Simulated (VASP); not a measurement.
# TaSi6O16 (a cell with a defect) in VASP: notebook, part 3 of 3

VASP 6.6.1. Earlier steps stand in the parts before.

## 5. Single point, PBE

INCAR reads:

```
  ALGO = Normal
  EDIFF = 1E-6
  ENCUT = 520
  GGA = PE
  GGA_COMPAT = F
  ISIF = 2
  ISMEAR = -1
  LASPH = T
  LCHARG = F
  LREAL = F
  LWAVE = F
  NBANDS = 82
  NELECT = 134.0
  NELM = 120
  PREC = Accurate
  SIGMA = 0.01
```

KPOINTS reads:

```
k-points
0
Gamma
  1 1 1
```

POSCAR reads:

```
TaSi6O16
1.0
    0.0000000000      5.0813926900      7.0944098900
    5.0813926900      0.0000000000      7.0944098900
    5.0813926900      5.0813926900      0.0000000000
Si Ta O
6 1 16
Direct
    0.2377654693      0.2391572138      0.4943271334
    0.7789214682      0.7396037040      0.9360709623
    0.5884561171      0.1363239675      0.6248498358
    0.3951481112      0.8835819228      0.3308457698
    0.8941273123      0.3277723432      0.8911631688
   -0.0166674139     -0.0025185370      0.3067739044
    0.4663162279      0.5135692183     -0.2463070555
    0.1239346706      0.2433267423      0.7477647374
    0.5932615517      0.8427943230      0.1426382750
    0.4688878772      0.2771152551      0.8045321072
    1.0357052947      0.7783941441      0.3735681933
    0.4301911758      0.2469179953      0.4738536954
    0.9870170528      0.7085241108      0.8882284913
    0.1780908160      1.0131673903      0.2599438205
    0.7453335068      0.3853928150      0.7527725174
   -0.1063543186      0.1498776003      0.0871556450
    0.4460402003      0.6564825072      0.4736493976
    0.3726251832     -0.0130901353      0.4911330948
    0.7908962561      0.5314392370      0.9710754210
    0.3317211101      0.6666899078      0.9379467533
    0.7851251784      0.1471611009      0.4852110058
    0.0959021196      0.3886517831      0.3334996474
    0.6415819345      0.9089450538      0.7471328196
```

Potentials or basis: VASP PAW PBE potentials, release 64 (Si, Ta_pv, O).

Started as:

```sh
$ cat potpaw_PBE.64/Si/POTCAR potpaw_PBE.64/Ta_pv/POTCAR potpaw_PBE.64/O/POTCAR > POTCAR
$ mpirun -np 1 vasp_gam > vasp.out
```

OUTCAR:

```text
EDIFF = 1E-6
   ENCUT = 520
   GGA = PE
   ISIF = 2
   ISMEAR = -1
   LASPH = T
   LREAL = F
   NELECT = 134.0
   NELM = 120
   PREC = Accurate

 ion  position               nearest neighbor table
   1  0.238  0.239  0.494-  22 1.54  12 1.67   8 1.68  18 1.68   4 2.99   3 3.02   5 3.07
   2  0.779  0.740  0.936-  13 1.55  19 1.66  23 1.68   9 1.68   3 2.97
   3  0.588  0.136  0.625-  23 1.61  12 1.62  21 1.64  10 1.66   2 2.97   6 2.97   1 3.02   7 3.14

   4  0.395  0.884  0.331-   9 1.61  18 1.62  14 1.62  17 1.65   1 2.99   6 3.10   7 3.30
   5  0.894  0.328  0.891-   8 1.61  16 1.61  19 1.61  15 1.65   1 3.07   6 3.11   7 3.36
   6  0.983  0.997  0.307-  11 1.54  16 1.67  14 1.68  21 1.71   3 2.97   4 3.10   5 3.11
   7  0.466  0.514  0.754-  20 1.74  17 1.89  15 1.89  10 1.93   3 3.14   4 3.30   5 3.36
   8  0.124  0.243  0.748-   5 1.61   1 1.68
   9  0.593  0.843  0.143-   4 1.61   2 1.68
  10  0.469  0.277  0.805-   3 1.66   7 1.93
  11  0.036  0.778  0.374-   6 1.54
  12  0.430  0.247  0.474-   3 1.62   1 1.67
  13  0.987  0.709  0.888-   2 1.55
  14  0.178  0.013  0.260-   4 1.62   6 1.68
  15  0.745  0.385  0.753-   5 1.65   7 1.89
  16  0.894  0.150  0.087-   5 1.61   6 1.67
  17  0.446  0.656  0.474-   4 1.65   7 1.89
  18  0.373  0.987  0.491-   4 1.62   1 1.68
  19  0.791  0.531  0.971-   5 1.61   2 1.66
  20  0.332  0.667  0.938-   7 1.74
  21  0.785  0.147  0.485-   3 1.64   6 1.71
  22  0.096  0.389  0.333-   1 1.54
  23  0.642  0.909  0.747-   3 1.61   2 1.68

  LATTYP: Found a body centered tetragonal cell.
 ALAT       =     7.1861744579
 C/A-ratio  =     1.9744608015

  Lattice vectors:

 A1 = (  -5.0813926900,   0.0000000000,   7.0944098900)
 A2 = (   5.0813926900,   0.0000000000,   7.0944098900)
 A3 = (   0.0000000000,   5.0813926900,  -7.0944098900)

Analysis of symmetry for initial positions (statically):
=====================================================================
 Subroutine PRICEL returns:
 Original cell was already a primitive cell.

[... 162 lines left out ...]
  Thomas-Fermi vector in A             =   2.307226
   LORBIT       =      0    0 simple, 1 ext, 2 COOP (PROOUT), +10 PAW based schemes
   GGA     = PE    functional components
   LHFCALC =     F    Hartree Fock is set to
   AEXX    =    0.0000 exact exchange contribution
   IVDW    =     0    specifies the selected vdW correction
   LEPSILON=     F    determine dielectric tensor
   LRPA    =     F    only Hartree local field effects (RPA)
 non-spin polarized calculation
  energy-cutoff  :      520.00
  volume of cell :      366.36
 maximum number of plane-waves:      4932
 NGX is ok and might be reduce to    70
   NGX = 33   NGY = 33   NGZ = 27

 number of electron     134.0000006 magnetization

 Free energy of the ion-electron system (eV)
  ---------------------------------------------------
  ext. energy  EPLUGINS =         0.00000000
  ---------------------------------------------------
  free energy    TOTEN  =      -175.83477009 eV

  energy without entropy =     -175.83477009  energy(sigma->0) =     -175.83477009

 E-fermi :   1.0872     XC(G=0):  -8.3262

 val. band max:        0.8439663672   @ k =   0.0000   0.0000   0.0000
 cond. band min:       3.8332595911   @ k =   0.0000   0.0000   0.0000
 fundamental gap:      2.9892932238
 Fermi energy:         1.0872440237

 k-point     1 :       0.0000    0.0000    0.0000
  band No.  band energies     occupation
      1     -34.6630      2.00000
      2     -34.6289      2.00000
      3     -34.5877      2.00000
      4     -20.1766      2.00000
      5     -19.5834      2.00000
      6     -19.4810      2.00000
[... 71 lines left out ...]
     78       8.0417      0.00000
     79       8.2379      0.00000
 [bands above 79 left out]

------------------------ aborting loop because EDIFF is reached ----------------------------------------

  FORCE on cell =-STRESS in cart. coord.  units (eV):
  Direction    XX          YY          ZZ          XY          YZ          ZX
  --------------------------------------------------------------------------------------
  -------------------------------------------------------------------------------------
  Total       21.7481363     24.9776060     22.0785039      1.7877380     -2.5209506      4.6830259
  in kB       95.1088302    109.2319291     96.5535919      7.8181260    -11.0246074     20.4797831
  external PRESSURE =     100.2981170 kB  Pullay stress =       0.0000000 kB

 VOLUME and BASIS-vectors are now :
 -----------------------------------------------------------------------------
  energy-cutoff  :      520.00
  volume of cell :      366.36
      direct lattice vectors                 reciprocal lattice vectors
     0.000000000  5.081392690  7.094409890    -0.098398221  0.098398221  0.070478025
     5.081392690  0.000000000  7.094409890     0.098398221 -0.098398221  0.070478025
     5.081392690  5.081392690  0.000000000     0.098398221  0.098398221 -0.070478025

 POSITION                                       TOTAL-FORCE (eV/Angst)
 -----------------------------------------------------------------------------------
      3.72712      3.72005      3.38348         0.021660      0.132072      0.023432
      8.51476      8.71455     10.77304         0.059393     -0.052961     -0.124720
      3.86782      6.16528      5.14189         0.045359     -0.027485      0.009663
      6.17098      3.68906      9.07183        -0.016876      0.004585      0.010366
      6.19389      9.07176      8.66866         0.005599      0.011272      0.008583
      6.62743      6.55554     14.05271         0.078770     -0.062202      0.119976
[... 15 lines left out ...]
      3.66954      2.18196      3.43762        -0.004296     -0.153785     -0.012148
      8.41518      7.05660     11.00007        -0.010213      0.017524     -0.006199
 -----------------------------------------------------------------------------------
    total drift:                               -0.000507     -0.000475     -0.000420

  FREE ENERGIE OF THE ION-ELECTRON SYSTEM (eV)
  ---------------------------------------------------
  free  energy   TOTEN  =      -175.8347700912 eV

  energy  without entropy=     -175.8347700912  energy(sigma->0) =     -175.83477009
```

stdout:

```text
POSCAR found type information on POSCAR SiTaO
 POSCAR found :  3 types and      23 ions
 scaLAPACK will be used
 -----------------------------------------------------------------------------
|                                                                             |
|                                                                             |
|     You have a (more or less) 'large supercell' and for larger cells it     |
|     might be more efficient to use real-space projection operators.         |
|     Therefore, try LREAL= Auto in the INCAR file.                           |
|     Mind: For very accurate calculation, you might also keep the            |
|     reciprocal projection scheme (i.e. LREAL=.FALSE.).                      |
|                                                                             |
 -----------------------------------------------------------------------------

 LDA part: xc-table for (Slater+PW92), standard interpolation
 POSCAR, INCAR and KPOINTS ok, starting setup
 FFT: planning ... GRIDC
 FFT: planning ... GRID_SOFT
 FFT: planning ... GRID
 WAVECAR not read
 entering main loop
 the old and the new charge density differ
 old charge density:   131.00000 new  134.00000
    0.532E+01
```

Wall time 43 s (1 thread of AMD EPYC 9R45 (Zen 5), shared host); peak memory 0.53 GiB.

Results:

* Free energy: -175.8348 eV
* Largest force: 0.435 eV/Å

Forces on the atoms (eV/Å):
```
Si   0.022  0.132  0.023
Si   0.059 -0.053 -0.125
Si   0.045 -0.027  0.010
Si  -0.017  0.005  0.010
Si   0.006  0.011  0.009
Si   0.079 -0.062  0.120
Ta  -0.300 -0.016 -0.155
O   -0.042  0.009  0.015
O   -0.047  0.002 -0.002
O   -0.029  0.016 -0.062
O   -0.069  0.069 -0.118
O   -0.001 -0.016 -0.033
O   -0.051  0.063  0.120
O   -0.008 -0.028 -0.008
O   -0.029  0.065  0.061
O    0.027  0.019 -0.036
O   -0.045 -0.098  0.065
O    0.019 -0.007  0.020
O    0.006 -0.021  0.026
O    0.427  0.064  0.053
O   -0.036  0.011  0.026
O   -0.004 -0.154 -0.012
O   -0.010  0.018 -0.006
```

Caveat: the k points lie up to 0.98 Å⁻¹ apart; the cell carries a net charge on a neutralising background, which shifts energy and pressure; the cell is charged against a uniform background, so pressure and absolute levels hang on convention; spin-orbit coupling is left out, which moves the levels of the heavy elements.

## 6. Single point, PBE

INCAR reads:

```
SYSTEM = TaSi6O16
PREC = Accurate
ENCUT = 520
EDIFF = 1E-6
ISMEAR = -1
SIGMA = 0.01
LREAL = .False.
LASPH = .True.
NELM = 120
ALGO = Normal
ISIF = 2
LWAVE = .False.
LCHARG = .False.
GGA = PE
NELECT = 134.0
NBANDS = 82
GGA_COMPAT = .False.
```

KPOINTS reads:

```
Automatic mesh
0
Gamma
  1 1 1
  0 0 0
```

POSCAR reads:

```
TaSi6O16
1.0
    0.0000000000      5.0813926900      7.0944098900
    5.0813926900      0.0000000000      7.0944098900
    5.0813926900      5.0813926900      0.0000000000
Si Ta O
6 1 16
Direct
    0.2398706758      0.2463287479      0.4682574338
    0.7351103343      0.7569759934      0.9025389299
    0.5658350696      0.1636537928      0.5983054251
    0.4125247069      0.8461570071      0.3435140868
    0.9493192886      0.2996580242      0.8834083843
   -0.0365195873      0.0319228695      0.3219946703
    0.5599047726      0.4348124920     -0.2398854198
    0.1773157015      0.1954290428      0.7319570672
    0.5332851040      0.8102076104      0.1084675019
    0.4420130319      0.3042972436      0.7807135667
    0.9056154741      0.9119180769      0.2916033537
    0.4147332956      0.2861238690      0.4347897119
    0.9158623264      0.7459171849      0.9109185516
    0.1825697995      0.9010688849      0.3998305738
    0.8247281534      0.2419576059      0.8378727349
   -0.0182035880      0.2057574537      0.1203492066
    0.5424796512      0.6239543621      0.5016122589
    0.3990743161      0.0166639970      0.3974480641
    0.7969209158      0.5513744532      0.8481755194
    0.3946254790      0.5842071663      0.9509280763
    0.7650023922      0.1782880440      0.5032013057
    0.0461884604      0.4124313614      0.3686647361
    0.6091880170      0.9406735177      0.7111399736
```

Potentials or basis: VASP PAW PBE potentials, release 64 (Si, Ta_pv, O).

Started as:

```sh
$ cat potpaw_PBE.64/Si/POTCAR potpaw_PBE.64/Ta_pv/POTCAR potpaw_PBE.64/O/POTCAR > POTCAR
$ mpirun -np 1 vasp_gam > vasp.out
```

It took 46 s on 1 thread of AMD EPYC 9R45 (Zen 5), shared host; peak memory 0.53 GiB.

The run converged. Its results:

- Free energy: -175.8969 eV
- Largest force: 0.461 eV/Å

Forces in eV/Å, atoms in the order of the input:
```
Si  -0.055  0.128  0.037
Si   0.001 -0.106 -0.143
Si   0.005 -0.015 -0.001
Si  -0.017  0.020 -0.007
Si   0.008  0.012  0.001
Si   0.077  0.064  0.125
Ta  -0.362 -0.035  0.044
O   -0.028 -0.003  0.025
O   -0.032 -0.003  0.026
O   -0.010 -0.027 -0.120
O   -0.074 -0.046 -0.129
O   -0.004 -0.027 -0.012
O   -0.004  0.094  0.125
O    0.005 -0.028 -0.004
O   -0.033  0.103  0.020
O    0.003  0.021 -0.021
O   -0.015 -0.076  0.060
O    0.036 -0.011  0.012
O    0.024  0.002  0.013
O    0.459  0.038 -0.029
O   -0.016  0.011  0.022
O    0.036 -0.148 -0.028
O   -0.004  0.033 -0.015
```

Levels at points of the mesh, in eV from the Fermi level:
```
           k point  band 63  band 64  band 65  band 66  band 67  band 68  band 69  band 70  band 71  band 72
(0.00, 0.00, 0.00)    -0.70    -0.61    -0.53    -0.47    -0.35     3.24     3.31     3.52     4.49     4.68
```

Caveat: the k points lie up to 0.98 Å⁻¹ apart; the cell carries a net charge on a neutralising background, which shifts energy and pressure; the cell is charged against a uniform background, so pressure and absolute levels hang on convention; spin-orbit coupling is left out, which moves the levels of the heavy elements.
